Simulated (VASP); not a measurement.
# Gd (Fm-3m) in VASP: a series of runs, part 2 of 2

VASP 6.6.1. The steps go on from the part before.

## 4. Single point, PBEsol, collinear spin, ferromagnetic start

This run uses another cell than the first one, of 38.73 Å³/atom.

The input, INCAR:

```
ALGO = Normal ; EDIFF = 1E-6
ENCUT = 520 ; GGA = PS
ISIF = 2 ; ISMEAR = -1
ISPIN = 2 ; LASPH = T
LCHARG = F ; LMAXMIX = 6
LORBIT = 11 ; LREAL = F
LWAVE = F ; MAGMOM = 4.9
NBANDS = 19 ; NELM = 150
PREC = Accurate ; SIGMA = 0.1
```

The input, KPOINTS:

```
k-points
0
Gamma
  10 10 10
```

The input, POSCAR:

```
Gd
1.0
    0.0000000000      2.6853699812      2.6853699812
    2.6853699812      0.0000000000      2.6853699812
    2.6853699812      2.6853699812      0.0000000000
Gd
1
Direct
    0.0000000000      0.0000000000      0.0000000000
```

Potentials or basis: VASP PAW PBE potentials, release 64 (Gd).

Started as:

```bash
$ cat potpaw_PBE.64/Gd/POTCAR > POTCAR
$ mpirun -np 1 vasp_std > vasp.out
```

OUTCAR:

```text
EDIFF = 1E-6
   ENCUT = 520
   GGA = PS
   ISIF = 2
   ISMEAR = -1
   ISPIN = 2
   LASPH = T
   LORBIT = 11
   LREAL = F
   NELM = 150
   PREC = Accurate

 ion  position               nearest neighbor table
   1  0.000  0.000  0.000-

  LATTYP: Found a face centered cubic cell.
 ALAT       =     5.3707399624

  Lattice vectors:

 A1 = (   0.0000000000,   2.6853699812,   2.6853699812)
 A2 = (   2.6853699812,   0.0000000000,   2.6853699812)
 A3 = (   2.6853699812,   2.6853699812,   0.0000000000)

Analysis of symmetry for initial positions (statically):
=====================================================================
 Subroutine PRICEL returns:
 Original cell was already a primitive cell.

 Routine SETGRP: Setting up the symmetry group for a
 face centered cubic supercell.

 Subroutine GETGRP returns: Found 48 space group operations
 (whereof 48 operations were pure point group operations)
 out of a pool of 48 trial point group operations.

The static configuration has the point symmetry O_h .

Analysis of symmetry for dynamics (positions and initial velocities):
[... 711 lines left out ...]
 k-point     1 :       0.0000    0.0000    0.0000
  band No.  band energies     occupation
      1     -40.0222      1.00000
      2     -18.0074      1.00000
      3     -18.0074      1.00000
      4     -18.0074      1.00000
      5      -1.8335      1.00000
      6       2.4775      0.04805
[... 517 lines left out ...]
     18      11.4063      0.00000
     19      12.5756      0.00000

 [... further k-points ...]

------------------------ aborting loop because EDIFF is reached ----------------------------------------

  FORCE on cell =-STRESS in cart. coord.  units (eV):
  Direction    XX          YY          ZZ          XY          YZ          ZX
  --------------------------------------------------------------------------------------
  -------------------------------------------------------------------------------------
  Total       -1.1785594     -1.1785594     -1.1785594     -0.0000000     -0.0000000     -0.0000000
  in kB      -48.7550582    -48.7550582    -48.7550582     -0.0000000     -0.0000000     -0.0000000
  external PRESSURE =     -48.7550582 kB  Pullay stress =       0.0000000 kB

 VOLUME and BASIS-vectors are now :
 -----------------------------------------------------------------------------
  energy-cutoff  :      520.00
  volume of cell :       38.73
      direct lattice vectors                 reciprocal lattice vectors
     0.000000000  2.685369981  2.685369981    -0.186194083  0.186194083  0.186194083
     2.685369981  0.000000000  2.685369981     0.186194083 -0.186194083  0.186194083
     2.685369981  2.685369981  0.000000000     0.186194083  0.186194083 -0.186194083

 POSITION                                       TOTAL-FORCE (eV/Angst)
 -----------------------------------------------------------------------------------
      0.00000      0.00000      0.00000         0.000000      0.000000      0.000000
 -----------------------------------------------------------------------------------
    total drift:                               -0.000000     -0.000000     -0.000000

  FREE ENERGIE OF THE ION-ELECTRON SYSTEM (eV)
  ---------------------------------------------------
  free  energy   TOTEN  =       -11.8939778791 eV

  energy  without entropy=      -11.7857861728  energy(sigma->0) =      -11.83988203

 total charge

# of ion       s       p       d       f       tot
--------------------------------------------------
    1        2.064   5.552   0.486   7.041  15.143

 magnetization (x)

# of ion       s       p       d       f       tot
--------------------------------------------------
    1        0.002  -0.047   0.218   6.758   6.931
```

OSZICAR:

```text
N       E                     dE             d eps       ncg     rms          rms(c)
DAV:   1     0.983540324089E+02    0.98354E+02   -0.62101E+03  4596   0.458E+03
DAV:   2     0.640802492245E+01   -0.91946E+02   -0.82110E+02  4572   0.308E+02
DAV:   3    -0.725831376094E+01   -0.13666E+02   -0.13251E+02  5435   0.982E+01
[... 11 lines left out ...]
DAV:  15    -0.118939704227E+02    0.39555E-04   -0.60742E-04  6311   0.398E-01    0.162E-01
DAV:  16    -0.118939699445E+02    0.47815E-06   -0.66862E-05  6727   0.831E-02    0.934E-02
DAV:  17    -0.118939760722E+02   -0.61276E-05   -0.12174E-05  5933   0.490E-02    0.794E-02
DAV:  18    -0.118939794327E+02   -0.33605E-05   -0.41957E-06  4897   0.301E-02    0.366E-02
DAV:  19    -0.118939783075E+02    0.11252E-05   -0.61977E-06  4936   0.506E-02    0.253E-02
DAV:  20    -0.118939778791E+02    0.42840E-06   -0.71938E-07  2350   0.196E-02
   1 F= -.11893978E+02 E0= -.11839882E+02  d E =-.108192E+00  mag=     7.6177
```

Wall time 1.9 min (1 thread of Intel Xeon 8481C, shared host); peak memory 0.21 GiB.

What came out:

```
Free energy                                           : -11.8940 eV
Pressure                                              : -4.9 GPa
Net moment                                            : 7.62 μB per cell
Site moments                                          : Gd +6.93 μB
Valence electrons inside the program's atomic spheres : Gd 15.14
```

Levels at points of the mesh, in eV from the Fermi level:
Spin up:
```tsv
k point	band 11	band 12	band 13	band 14	band 15	band 16
(0.00, 0.00, 0.00)	-4.68	-4.68	1.19	1.19	1.19	3.09
(0.50, 0.00, 0.00)	-4.67	-2.32	0.36	1.08	1.08	4.46
(0.50, 0.50, 0.00)	-4.69	-1.90	-1.19	1.62	4.49	4.84
```
Spin down:
```csv
k point,band 1,band 2,band 3,band 4,band 5,band 6,band 7,band 8,band 9,band 10
"(0.00, 0.00, 0.00)",-42.20,-20.19,-20.19,-20.19,-4.01,0.30,0.42,0.42,0.42,0.62
"(0.50, 0.00, 0.00)",-42.16,-20.70,-20.26,-20.26,-1.36,0.30,0.44,0.44,0.44,0.56
"(0.50, 0.50, 0.00)",-42.15,-20.67,-20.37,-20.37,-1.14,-0.16,0.44,0.46,0.46,0.46
```

Caveat: the cell stands under tension; the PAW data sets were made with another functional, which shifts forces and pressure a little; spin-orbit coupling is left out, which moves the levels of the heavy elements; semilocal functionals describe open f shells poorly, which spoils levels, moments and volumes. The state reached can hang on the start; a lower one may exist.

## 5. Overview

| cell | gap on the mesh (eV) | pressure (GPa) | moment (μB) |
| --- | --- | --- | --- |
| a = 3.705 Å, angles 60.0°, 1 atom | none | -3.9 | 7.51 |
| a = 3.752 Å, angles 60.0°, 1 atom | none | -4.4 | 7.57 |
| a = 3.798 Å, angles 60.0°, 1 atom | none | -4.9 | 7.62 |

Alike in all rows: task single point; level PBEsol; potentials or basis VASP PAW PBE potentials, release 64 (Gd); spin collinear, ferromagnetic start; k mesh 10 × 10 × 10; cutoff (eV) 520; smearing fermi-dirac 0.1 eV.

Caveats: the cell stands under tension; the PAW data sets were made with another functional, which shifts forces and pressure a little; spin-orbit coupling is left out, which moves the levels of the heavy elements; semilocal functionals describe open f shells poorly, which spoils levels, moments and volumes.

Total energies depend on the potentials used, so only differences within one code and one set of settings carry meaning.
